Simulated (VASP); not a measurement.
# Co4F (P6/mmm) in VASP: a series of runs

The runs below take Co4F through single point, with PBE.

Everything below comes from runs of VASP 6.6.1. Logs are shortened: lines on timing, memory, paths and dates and some standing lists are left out, and cuts for length are marked.

## (1) The cell of the first run

Symmetry: P6/mmm, No. 191, hexagonal system. Conventional cell: a = 4.018 Å, b = 4.018 Å, c = 4.669 Å, α = 90.00°, β = 90.00°, γ = 120.00°. Co (site symmetry mmm) has 4 Co at 2.01 Å and 2 F at 2.01 Å within 2.7 Å. Within 3.1 Å of Co (site symmetry 6/mmm) lie 2 F at 2.33 Å and 12 Co at 3.08 Å. Within 2.7 Å of F (site symmetry 6/mmm) lie 8 Co at 2.01 to 2.33 Å.

The cell was generated, and may not be a known phase.

## (2) Single point, PBE, collinear spin, ferromagnetic start

Contents of INCAR:

```
PREC = Accurate
ENCUT = 520
EDIFF = 1E-7
ISMEAR = 0
SIGMA = 0.1
LREAL = F
LASPH = T
NELM = 150
ALGO = Normal
ISIF = 2
LWAVE = F
LCHARG = F
ISPIN = 2
MAGMOM = 3 3 3 3 0
LORBIT = 11
LMAXMIX = 4
GGA = PE
NBANDS = 34
```

Contents of KPOINTS:

```
Automatic mesh
0
Gamma
  6 6 4
```

Contents of POSCAR:

```
Co4F
1.0
    4.0176483000      0.0000000000      0.0000000000
   -2.0088241500      3.4793854900      0.0000000000
    0.0000000000      0.0000000000      4.6686113100
Co F
4 1
Direct
    0.5000000000      0.0000000000      0.5000000000
    0.0000000000      0.5000000000      0.5000000000
    0.5000000000      0.5000000000      0.5000000000
    0.0000000000      0.0000000000      0.0000000000
    0.0000000000      0.0000000000      0.5000000000
```

Potentials or basis: VASP PAW PBE potentials, release 64 (Co, F).

Launch:

```bash
$ cat potpaw_PBE.64/Co/POTCAR potpaw_PBE.64/F/POTCAR > POTCAR
$ mpirun -np 1 vasp_std > vasp.out
```

OUTCAR:

```text
PREC = Accurate
   ENCUT = 520
   EDIFF = 1E-7
   ISMEAR = 0
   LREAL = F
   LASPH = T
   NELM = 150
   ISIF = 2
   ISPIN = 2
   LORBIT = 11
   GGA = PE

 ion  position               nearest neighbor table
   1  0.500  0.000  0.500-   2 2.01   3 2.01   3 2.01   2 2.01   5 2.01   5 2.01   4 3.08   4 3.08
                             4 3.08   4 3.08
   2  0.000  0.500  0.500-   1 2.01   5 2.01   5 2.01   1 2.01   3 2.01   3 2.01   4 3.08   4 3.08
                             4 3.08   4 3.08
   3  0.500  0.500  0.500-   1 2.01   5 2.01   1 2.01   5 2.01   2 2.01   2 2.01   4 3.08   4 3.08
                             4 3.08   4 3.08
   4  0.000  0.000  0.000-   5 2.33   5 2.33   2 3.08   2 3.08   3 3.08   3 3.08   2 3.08   2 3.08
                             3 3.08   3 3.08   1 3.08   1 3.08   1 3.08   1 3.08
   5  0.000  0.000  0.500-   2 2.01   3 2.01   2 2.01   3 2.01   1 2.01   1 2.01   4 2.33   4 2.33

  LATTYP: Found a hexagonal cell.
 ALAT       =     4.0176483000
 C/A-ratio  =     1.1620258822

  Lattice vectors:

 A1 = (   4.0176483000,   0.0000000000,   0.0000000000)
 A2 = (  -2.0088241500,   3.4793854900,   0.0000000000)
 A3 = (   0.0000000000,   0.0000000000,   4.6686113100)

Analysis of symmetry for initial positions (statically):
=====================================================================
 Subroutine PRICEL returns:
 Original cell was already a primitive cell.

 Routine SETGRP: Setting up the symmetry group for a
 hexagonal supercell.

 Subroutine GETGRP returns: Found 24 space group operations
 (whereof 24 operations were pure point group operations)
 out of a pool of 24 trial point group operations.

The static configuration has the point symmetry D_6h.

Analysis of symmetry for dynamics (positions and initial velocities):
=====================================================================
 Subroutine PRICEL returns:
 Original cell was already a primitive cell.

 Routine SETGRP: Setting up the symmetry group for a
 hexagonal supercell.

 Subroutine GETGRP returns: Found 24 space group operations
 (whereof 24 operations were pure point group operations)
 out of a pool of 24 trial point group operations.

The dynamic configuration has the point symmetry D_6h.

Analysis of structural, dynamic, and magnetic symmetry:
=====================================================================
 Subroutine PRICEL returns:
 Original cell was already a primitive cell.

 Routine SETGRP: Setting up the symmetry group for a
 hexagonal supercell.

 Subroutine GETGRP returns: Found 24 space group operations
 (whereof 24 operations were pure point group operations)
 out of a pool of 24 trial point group operations.

The overall configuration has the point symmetry D_6h.

 Subroutine INISYM returns: Found 24 space group operations
 (whereof 24 operations are pure point group operations),
 and found     1 'primitive' translations

----------------------------------------------------------------------------------------

                                     Primitive cell

  volume of cell :      65.2623

  direct lattice vectors                    reciprocal lattice vectors
     4.017648300  0.000000000  0.000000000     0.248901826  0.143703537  0.000000000
    -2.008824150  3.479385490  0.000000000     0.000000000  0.287407073  0.000000000
     0.000000000  0.000000000  4.668611310     0.000000000  0.000000000  0.214196457

  length of vectors
     4.017648300  4.017648299  4.668611310     0.287407073  0.287407073  0.214196457

  position of ions in fractional coordinates (direct lattice)
     0.500000000  0.000000000  0.500000000
     0.000000000  0.500000000  0.500000000
     0.500000000  0.500000000  0.500000000
     0.000000000  0.000000000  0.000000000
     0.000000000  0.000000000  0.500000000

  ion indices of the primitive-cell ions
   primitive index   ion index
                 1           1
                 2           2
                 3           3
                 4           4
                 5           5

----------------------------------------------------------------------------------------
[... 30 lines left out ...]
  0.500000 -0.000000  0.000000      3.000000
  0.166667  0.166667  0.000000      6.000000
  0.333333  0.166667  0.000000     12.000000
[... 13 lines left out ...]
  0.333333  0.166667  0.500000     12.000000
  0.333333  0.333333  0.500000      2.000000
   k-points           NKPTS =     21   k-points in BZ     NKDIM =     21   number of bands    NBANDS=     34
   number of dos      NEDOS =    301   number of ions     NIONS =      5
   total plane-waves  NPLWV =  32400
   dimension x,y,z NGX =    30 NGY =   30 NGZ =   36
   dimension x,y,z NGXF=    60 NGYF=   60 NGZF=   72
   ions per type =               4   1
   NGX,Y,Z   is equivalent  to a cutoff of  12.41, 12.41, 12.82 a.u.
   NGXF,Y,Z  is equivalent  to a cutoff of  24.83, 24.83, 25.64 a.u.
 SYSTEM =  unknown system
   PREC   = accura    normal or accurate (medium, high low for compatibility)
   ISTART =      0    job   : 0-new  1-cont  2-samecut
   ICHARG =      2    charge: 1-file 2-atom 10-const
   ISPIN  =      2    spin polarized calculation?
   LNONCOLLINEAR =      F non collinear calculations
   LSORBIT =      F    spin-orbit coupling
   LASPH  =      T    aspherical Exc in radial PAW
   ENCUT  =  520.0 eV  38.22 Ry    6.18 a.u.   7.47  7.47  8.68*2*pi/ulx,y,z
   NELM   =    150;   NELMIN=  2; NELMDL= -5     # of ELM steps
   EDIFF  = 0.1E-06   stopping-criterion for ELM
   LREAL  =      F    real-space projection
   EDIFFG = 0.1E-05   stopping-criterion for IOM
   NSW    =      0    number of steps for IOM
   IBRION =     -1    ionic relax: 0-MD 1-quasi-New 2-CG
   NFREE  =      0    steps in history (QN), initial steepest desc. (CG)
   ISIF   =      2    stress and relaxation
   ISYM   =      2    0-nonsym 1-usesym 2-fastsym
   POTIM  = 0.5000    time-step for ionic-motion
   TEBEG  =    0.0;   TEEND  =   0.0 temperature during run
   PSTRESS=    0.0 pullay stress
   NELECT =      43.0000    total number of electrons
   NUPDOWN=      -1.0000    fix difference up-down
   EMIN   =  10.00;   EMAX   =-10.00  energy-range for DOS
   EFERMI =   0.00;   METHOD = LEGACY
   ISMEAR =     0;   SIGMA  =   0.10  broadening in eV -4-tet -1-fermi 0-gaus
   EFERMI_NEDOS =   21; number of points for ismear=-14 and -15
   IALGO  =     38    algorithm
   IMIX   =      4    mixing-type and parameters
     AMIX     =   0.40;   BMIX     =  1.00
     AMIX_MAG =   1.60;   BMIX_MAG =  1.00
  volume/ion in A,a.u.               =      13.05        88.08
  Fermi-wavevector in a.u.,A,eV,Ry     =   1.424547  2.692004 27.610785  2.029335
  Thomas-Fermi vector in A             =   2.545027
   LORBIT       =     11    0 simple, 1 ext, 2 COOP (PROOUT), +10 PAW based schemes
   GGA     = PE    functional components
   LHFCALC =     F    Hartree Fock is set to
   AEXX    =    0.0000 exact exchange contribution
   IVDW    =     0    specifies the selected vdW correction
   LEPSILON=     F    determine dielectric tensor
   LRPA    =     F    only Hartree local field effects (RPA)
 spin polarized calculation
 Gauss-broadening in eV      SIGMA  =   0.10
  energy-cutoff  :      520.00
  volume of cell :       65.26
 maximum number of plane-waves:      1770
 NGX is ok and might be reduce to    30

 number of electron      43.0000000 magnetization      12.0000000

 number of electron      43.0000038 magnetization       6.3368608

 Free energy of the ion-electron system (eV)
  ---------------------------------------------------
  ext. energy  EPLUGINS =         0.00000000
  ---------------------------------------------------
  free energy    TOTEN  =       -20.33229406 eV

  energy without entropy =      -20.30000824  energy(sigma->0) =      -20.31615115

 E-fermi :   7.1772     XC(G=0): -11.3159

 val. band max:        7.1734087912   @ k =   0.3333   0.1667   0.5000
 cond. band min:       7.1894993166   @ k =   0.3333   0.1667   0.0000
 fundamental gap:      0.0160905254
 Fermi energy:         7.1771512895

 spin component 1

 k-point     1 :       0.0000    0.0000    0.0000
  band No.  band energies     occupation
      1     -20.9697      1.00000
      2      -2.7398      1.00000
      3      -2.7398      1.00000
      4      -2.0034      1.00000
      5      -0.7356      1.00000
      6       1.4647      1.00000
[... 745 lines left out ...]
     32      19.8028      0.00000
     33      19.8028      0.00000
 Fermi energy:         7.1771512895

 spin component 2

 k-point     1 :       0.0000    0.0000    0.0000
  band No.  band energies     occupation
      1     -20.8261      1.00000
      2      -2.5758      1.00000
      3      -2.5758      1.00000
      4      -1.9024      1.00000
      5      -0.0684      1.00000
      6       2.4352      1.00000
[... 745 lines left out ...]
     32      20.1278      0.00000
     33      20.1278      0.00000
 [bands above 33 left out]

------------------------ aborting loop because EDIFF is reached ----------------------------------------

  FORCE on cell =-STRESS in cart. coord.  units (eV):
  Direction    XX          YY          ZZ          XY          YZ          ZX
  --------------------------------------------------------------------------------------
  -------------------------------------------------------------------------------------
  Total       31.5147849     31.5147849     -3.3924257      0.0000000      0.0000000     -0.0000000
  in kB      773.6824544    773.6824538    -83.2834576      0.0000000      0.0000000     -0.0000000
  external PRESSURE =     488.0271502 kB  Pullay stress =       0.0000000 kB

 VOLUME and BASIS-vectors are now :
 -----------------------------------------------------------------------------
  energy-cutoff  :      520.00
  volume of cell :       65.26
      direct lattice vectors                 reciprocal lattice vectors
     4.017648300  0.000000000  0.000000000     0.248901826  0.143703537  0.000000000
    -2.008824150  3.479385490  0.000000000     0.000000000  0.287407073  0.000000000
     0.000000000  0.000000000  4.668611310     0.000000000  0.000000000  0.214196457

 POSITION                                       TOTAL-FORCE (eV/Angst)
 -----------------------------------------------------------------------------------
      2.00882      0.00000      2.33431        -0.000000      0.000000      0.000000
     -1.00441      1.73969      2.33431         0.000000      0.000000      0.000000
      1.00441      1.73969      2.33431         0.000000      0.000000      0.000000
      0.00000      0.00000      0.00000        -0.000000      0.000000      0.000000
      0.00000      0.00000      2.33431        -0.000000      0.000000      0.000000
 -----------------------------------------------------------------------------------
    total drift:                               -0.000000      0.000000      0.000000

  FREE ENERGIE OF THE ION-ELECTRON SYSTEM (eV)
  ---------------------------------------------------
  free  energy   TOTEN  =       -20.3322940572 eV

  energy  without entropy=      -20.3000082448  energy(sigma->0) =      -20.31615115

 total charge

# of ion       s       p       d       tot
------------------------------------------
    1        0.557   0.550   7.653   8.761
    2        0.557   0.550   7.653   8.761
    3        0.557   0.550   7.653   8.761
    4        0.283   0.137   7.219   7.639
    5        1.800   4.325   0.000   6.125
--------------------------------------------------
tot          3.755   6.112  30.179  40.046

 magnetization (x)

# of ion       s       p       d       tot
------------------------------------------
    1       -0.003  -0.029   1.448   1.416
    2       -0.003  -0.029   1.448   1.416
    3       -0.003  -0.029   1.448   1.416
    4        0.013  -0.012   2.062   2.063
    5        0.003   0.065   0.000   0.068
--------------------------------------------------
tot          0.006  -0.033   6.405   6.378
```

Run time: 2.8 min. Hardware: 1 thread of Intel Xeon Platinum 8488C (Sapphire Rapids), shared host; peak memory 0.24 GiB.

Results:

| Property | Result |
| --- | --- |
| Free energy | -20.3323 eV |
| Pressure | 48.8 GPa |
| Net moment | 6.34 μB per cell |
| Site moments | Co +1.42, +2.06 (each value once); F +0.07 μB |
| Valence electrons inside the program's atomic spheres | Co 8.76, 7.64 (each value once); F 6.12 |

Levels at points of the mesh, in eV from the Fermi level:
Spin up:
```
           k point  band 21  band 22  band 23  band 24  band 25  band 26  band 27  band 28  band 29  band 30
(0.00, 0.00, 0.00)    -0.92    -0.79    -0.58    -0.58     1.16     1.32     3.12     3.92     6.84     6.84
(0.50, 0.00, 0.00)    -1.58    -1.43    -1.28    -0.64    -0.41     0.47     2.80     4.48     5.49     5.92
(0.00, 0.00, 0.50)    -1.05    -1.05    -0.79    -0.61    -0.61     1.32     4.27     8.21     8.21     8.38
(0.50, 0.00, 0.50)    -1.44    -1.08    -0.64    -0.55    -0.30     0.26     1.23     1.59     5.41     5.44
```
Spin down:
```
           k point  band 16  band 17  band 18  band 19  band 20  band 21
(0.00, 0.00, 0.00)    -0.34     0.17     0.35     0.35     0.67     0.72
(0.50, 0.00, 0.00)    -0.64    -0.52    -0.46    -0.17    -0.02     0.04
(0.00, 0.00, 0.50)    -0.28    -0.28     0.21     0.21     0.46     0.46
(0.50, 0.00, 0.50)    -0.78    -0.48    -0.37    -0.07     0.02     0.18
```

Caveat: the stress differs along the axes, from -8 to 77 GPa. With open d or f shells a metallic result of PBE can be an artefact of self-interaction; +U or a hybrid may open a gap.

## (3) Single point, PBE, collinear spin, ferromagnetic start

This run uses another cell than the first one, of 14.79 Å³/atom.

Contents of INCAR:

```
SYSTEM = Co4F
ALGO = Normal ; EDIFF = 1E-7
ENCUT = 520 ; GGA = PE
ISIF = 2 ; ISMEAR = 0
ISPIN = 2 ; LASPH = .TRUE.
LCHARG = .FALSE. ; LMAXMIX = 4
LORBIT = 11 ; LREAL = .FALSE.
LWAVE = .FALSE. ; MAGMOM = 3 3 3 3 0
NBANDS = 34 ; NELM = 150
PREC = Accurate ; SIGMA = 0.1
```

Contents of KPOINTS:

```
k-points
0
G
  6 6 4
  0 0 0
```

POSCAR: that of step 2 with these lines changed.

```diff
@@ -2,5 +2,5 @@
 1.0
-    4.0176483000      0.0000000000      0.0000000000
-   -2.0088241500      3.4793854900      0.0000000000
-    0.0000000000      0.0000000000      4.6686113100
+    4.7940966796      0.0000000000      0.0000000000
+   -2.3970483398      4.1518095128      0.0000000000
+    0.0000000000      0.0000000000      3.7150999577
 Co F
```

Potentials or basis: VASP PAW PBE potentials, release 64 (Co, F).

Launch:

```bash
$ cat potpaw_PBE.64/Co/POTCAR potpaw_PBE.64/F/POTCAR > POTCAR
$ mpirun -np 1 vasp_std > vasp.out
```

It took 2.2 min on 1 thread of Intel Xeon Platinum 8488C (Sapphire Rapids), shared host; peak memory 0.24 GiB.

It converged, with:

* Free energy: -25.5118 eV
* Pressure: -0.1 GPa
* Net moment: 7.94 μB per cell
* Site moments: Co +2.02, +1.92 (each value once); F +0.11 μB
* Valence electrons inside the program's atomic spheres: Co 7.95, 7.92 (each value once); F 6.10

Stress tensor (GPa, compression positive):
```
-0.17  0.00  0.00
 0.00 -0.17  0.00
 0.00  0.00  0.05
```

Levels at points of the mesh, in eV from the Fermi level:
Spin up:
```tsv
k point	band 23	band 24	band 25	band 26	band 27	band 28
(0.00, 0.00, 0.00)	-1.30	-1.30	-0.46	1.58	3.91	3.91
(0.50, 0.00, 0.00)	-1.60	-1.56	-1.35	-1.33	1.97	2.97
(0.00, 0.00, 0.50)	-1.45	-1.45	-0.46	0.82	2.76	6.39
(0.50, 0.00, 0.50)	-1.20	-1.12	-0.41	0.16	0.26	2.82
```
Spin down:
```
           k point  band 14  band 15  band 16  band 17  band 18  band 19  band 20  band 21
(0.00, 0.00, 0.00)    -0.89     0.08     0.08     0.27     0.27     0.39     0.71     0.79
(0.50, 0.00, 0.00)    -0.65    -0.59    -0.41    -0.33    -0.23    -0.22    -0.14    -0.06
(0.00, 0.00, 0.50)    -0.41    -0.20     0.01     0.01     0.34     0.35     0.35     0.55
(0.50, 0.00, 0.50)    -0.39    -0.31    -0.30    -0.09    -0.09     0.24     0.45     0.47
```

Caveat: the k points lie up to 0.42 Å⁻¹ apart.
